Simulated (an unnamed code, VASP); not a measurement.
## Two plane-wave programs on Zr

```
Zr
1.0
     5.36343    0.00000    0.00000
    -2.68171    4.64487    0.00000
     0.00000    0.00000    3.28802
Zr
3
Direct
  0.00000 0.00000 0.00000
  0.33333 0.66667 0.50000
  0.66667 0.33333 0.50000
```

Alike in both runs: task relaxation of cell and atoms; functional PBEsol; k mesh 6 × 6 × 6; occupations gaussian, width 0.1 eV; no spin polarisation.

|  | VASP | unnamed code |
| --- | --- | --- |
| version | VASP 6.6.1 | unnamed code |
| potentials or method | VASP PAW PBE potentials, release 64 (Zr_sv), cutoff 600 eV | scalar-relativistic, plane waves, PAW |
| valence electrons in the cell | 36 | 36 |

```tsv
	VASP	unnamed code	unnamed code less VASP
gap on the k mesh at the Fermi level, each at its own relaxed structure (eV)	none	none	-
relaxed volume (Å³/atom)	22.22	22.24	+0.018
relaxed length of the cell vector where the two differ most in proportion (Å)	4.967	4.970	+0.0024
```

VASP's potentials were made for PBE, not for PBEsol. A gap of «none» marks a metal or a gap that the smearing closes.

Noted on VASP's run: the volume moved by over 15 %.
